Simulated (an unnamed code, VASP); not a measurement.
**CdF2 in VASP and in the unnamed code**

The input INCAR:

```
PREC     = Accurate       # precision mode
ENCUT    = 520            # plane-wave cutoff, eV
EDIFF    = 1E-6           # SCF threshold, eV
ISMEAR   = -1             # smearing method
SIGMA    = 0.05           # smearing width, eV
LREAL    = False          # projectors in reciprocal space
LASPH    = True           # aspherical terms in the spheres
NELM     = 150            # most SCF steps
ALGO     = Normal         # electronic algorithm
ISIF     = 2              # what is computed and relaxed
LWAVE    = False          # write WAVECAR
LCHARG   = False          # write CHGCAR
MAGMOM   = 0 0 0 0 0 0 0 0 0 # initial moments
LORBIT   = 11             # projections on sites
LSORBIT  = True           # spin-orbit coupling
GGA_COMPAT= False        
LORBMOM  = True         
NBANDS   = 39             # bands
```

File KPOINTS:

```
Automatic mesh
0
Gamma
  7 7 7
```

The input POSCAR:

```
CdF2
1.0
    0.0000000000      2.6940000000      2.6940000000
    2.6940000000      0.0000000000      2.6940000000
    2.6940000000      2.6940000000      0.0000000000
Cd F
1 2
Direct
    0.0000000000      0.0000000000      0.0000000000
    0.7500000000      0.7500000000      0.7500000000
    0.2500000000      0.2500000000      0.2500000000
```

File input.yaml:

```yaml
crystal:
  lattice:
    - [0.0, 2.694, 2.694]
    - [2.694, 0.0, 2.694]
    - [2.694, 2.694, 0.0]
  atoms:
    - { symbol: Cd, position: [0.0, 0.0, 0.0] }
    - { symbol: F, position: [0.75, 0.75, 0.75] }
    - { symbol: F, position: [0.25, 0.25, 0.25] }
hamiltonian:
  xc: lda
  pseudopotentials: { kind: paw_fr }
magnetization:
  noncollinear: true
  spin_orbit: true
kpoints:
  mp_grid: { grid: [7, 7, 7] }
  band_path:
    path:
      - [[0.0, 0.0, 0.0], [0.5, 0.0, 0.5], [0.5, 0.25, 0.75], [0.375, 0.375, 0.75], [0.0, 0.0, 0.0], [0.5, 0.5, 0.5], [0.625, 0.25, 0.625], [0.5, 0.25, 0.75], [0.5, 0.5, 0.5], [0.375, 0.375, 0.75]]
      - [[0.625, 0.25, 0.625], [0.5, 0.0, 0.5]]
    npoints: 14
scf:
  occupations: { method: fermi_dirac, width: 0.05 }
  n_extra_bands: 7
output:
  forces: true
  stress: true
  eigenvalues: true
  fatbands: true
```

Alike in both runs: functional LDA; k mesh 7 × 7 × 7; occupations fermi-dirac, width 0.05 eV; non-collinear spin, spin-orbit coupling.

```csv
,VASP,unnamed code
version,VASP 6.6.1,unnamed code
potentials or method,"VASP PAW LDA potentials, release 64 (Cd, F)",unnamed-code PAW
plane-wave cutoff (eV),520,420
valence electrons in the cell,26,34
task,single point,band structure
```

VASP gave:

```
pressure (GPa) : -4.7
```

**Question.** Which values does the unnamed code return?

**Answer.** Pressure (GPa): -5.7.

LDA's correlation is that of Perdew and Zunger in VASP and of Perdew and Wang (1992) in the unnamed code. VASP's potentials hold 26 valence electrons a cell and the unnamed code's 34, so a difference there can come from the potentials and not from the codes.

Noted on the unnamed code's run: the k mesh misses the band edges, so the gap on the mesh is wider than the one along the path.

How long it took:

|  | VASP | unnamed code |
| --- | --- | --- |
| wall time | not given | 6.7 s |
| run on | 1 core | 2 threads |
| processor | Intel Xeon 8259CL | AMD EPYC 9R45 (Zen 5) |
| launch command | `mpirun -np 1 vasp_ncl > vasp.out` | `dft run input.yaml --threads 2 --pin off --max-ram 5632MiB --backend cpu --events-out ev --progress --plain --runs-dir out` |

Each time is that of a single run on a host shared with other jobs, which can slow it. A run may also have computed things that aren't shown. The unnamed code was a development build. These times show the scale of the cost.
